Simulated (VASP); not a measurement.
Here is a VASP 6.6.1 calculation.

The input INCAR:

```
SYSTEM = Al
ALGO = Normal
DIPOL = 0.5 0.5 0.500
EDIFF = 1E-6
ENCUT = 520
GGA = PE
IDIPOL = 3
ISIF = 2
ISMEAR = -1
LASPH = .True.
LCHARG = .False.
LDIPOL = .True.
LREAL = .False.
LWAVE = .False.
NBANDS = 18
NELM = 100
PREC = Accurate
SIGMA = 0.08
```

Contents of KPOINTS:

```
k-points
0
Gamma
  14 14 1
  0 0 0
```

File POSCAR:

```
Al
1.0
    2.8574853682      0.0000000000      0.0000000000
    0.0000000000      2.8574853682      0.0000000000
    0.0000000000      0.0000000000     26.1027000000
Al
6
Direct
    0.2500000000      0.2500000000      0.3064810076
    0.7500000000      0.7500000000      0.3838886046
    0.2500000000      0.2500000000      0.4612962015
    0.7500000000      0.7500000000      0.5387037985
    0.2500000000      0.2500000000      0.6161113954
    0.7500000000      0.7500000000      0.6935189924
```

Potentials or basis: VASP PAW PBE potentials, release 64 (Al).

Launch:

```bash
$ cat potpaw_PBE.64/Al/POTCAR > POTCAR
$ mpirun -np 1 vasp_std > vasp.out
```

(1) Predict the band gap on the k mesh.

(2) What does it give for the largest force?

Results:

(1) zero (bands 9 and 10 overlap by 4.37 eV).

(2) 0.094 eV/Å.

The PBE single point behind this (6 atoms in its input) took 2.1 min (wall time) on one MPI rank of AMD EPYC 9R45 (Zen 5). The host was shared with other jobs.
